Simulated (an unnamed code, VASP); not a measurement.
**GaN in VASP and in the unnamed code**

Contents of POSCAR:

```
GaN
1.0
    0.0000000000      2.2535006075      2.2535006075
    2.2535006075      0.0000000000      2.2535006075
    2.2535006075      2.2535006075      0.0000000000
Ga N
1 1
Direct
    0.0000000000      0.0000000000      0.0000000000
    0.2500000000      0.2500000000      0.2500000000
```

INCAR.step1

```
PREC = Accurate ; ENCUT = 600
EDIFF = 1E-5 ; ISMEAR = -1
SIGMA = 0.05 ; LREAL = False
LASPH = True ; NELM = 60
ALGO = Normal ; LWAVE = True
LCHARG = False ; GGA = PE
NBANDS = 16
```

File INCAR.step2:

```
PREC = Accurate ; ENCUT = 600
EDIFF = 1E-6 ; ISMEAR = -1
SIGMA = 0.05 ; LREAL = False
LASPH = True ; NELM = 60
ALGO = Normal ; ISIF = 3
LWAVE = False ; LCHARG = False
GGA = PE ; LHFCALC = True
HFSCREEN = 0.2079 ; PRECFOCK = Normal
IBRION = 2 ; NSW = 60
EDIFFG = -0.01 ; ISTART = 1
```

File KPOINTS:

```
Automatic mesh
0
Gamma
  5 5 5
```

input.yaml

```yaml
crystal:
  lattice:
    - [0.0, 2.2535006075, 2.2535006075]
    - [2.2535006075, 0.0, 2.2535006075]
    - [2.2535006075, 2.2535006075, 0.0]
  atoms:
    - { symbol: Ga, position: [0.0, 0.0, 0.0] }
    - { symbol: "N", position: [0.25, 0.25, 0.25] }
hamiltonian:
  xc: hse06
  pseudopotentials: { kind: paw }
kpoints:
  mp_grid: { grid: [5, 5, 5] }
scf:
  occupations: { method: fermi_dirac, width: 0.05 }
output:
  forces: true
  stress: true
relax:
  f_tol: 0.01
  max_steps: 40
  cell: { stress_tol: 0.05 }
```

Alike in both runs: task relaxation of cell and atoms; functional HSE06; k mesh 5 × 5 × 5; occupations fermi-dirac, width 0.05 eV; no spin polarisation.

|  | VASP | unnamed code |
| --- | --- | --- |
| version | VASP 6.6.1 | unnamed code |
| potentials or method | VASP PAW PBE potentials, release 64 (Ga_d, N) | unnamed-code PAW |
| plane-wave cutoff (eV) | 600 | 420 |
| valence electrons in the cell | 18 | 18 |

```tsv
	VASP	unnamed code	unnamed code less VASP
gap on the k mesh at the Fermi level, each at its own relaxed structure (eV)	3.04	3.01	-0.026
relaxed volume (Å³/atom)	11.36	11.37	+0.014
relaxed length of the cell vector where the two differ most in proportion (Å)	3.179	3.180	+0.0013
```

The k mesh is coarse, so the values compare programs but aren't converged. Noted on the unnamed code's run: odd divisions of the mesh miss points on the zone boundary, where band edges often lie, so the gap on the mesh can be too wide; the plane-wave basis is chosen anew once the cell has moved, so the energies of steps on either side of that aren't comparable.

How long it took:

- unnamed code: 54 s of wall time on 2 threads of an Intel Xeon at 2.5 GHz (Skylake/Cascade Lake), started by `dft run input.yaml --threads 2 --pin off --max-ram 5632MiB --backend cpu --events-out ev --progress --plain --runs-dir out`.

Each time is that of a single run on a shared host, so it is rough. The unnamed code's time covers its whole relaxation, of 4 steps. The unnamed code was a development build.
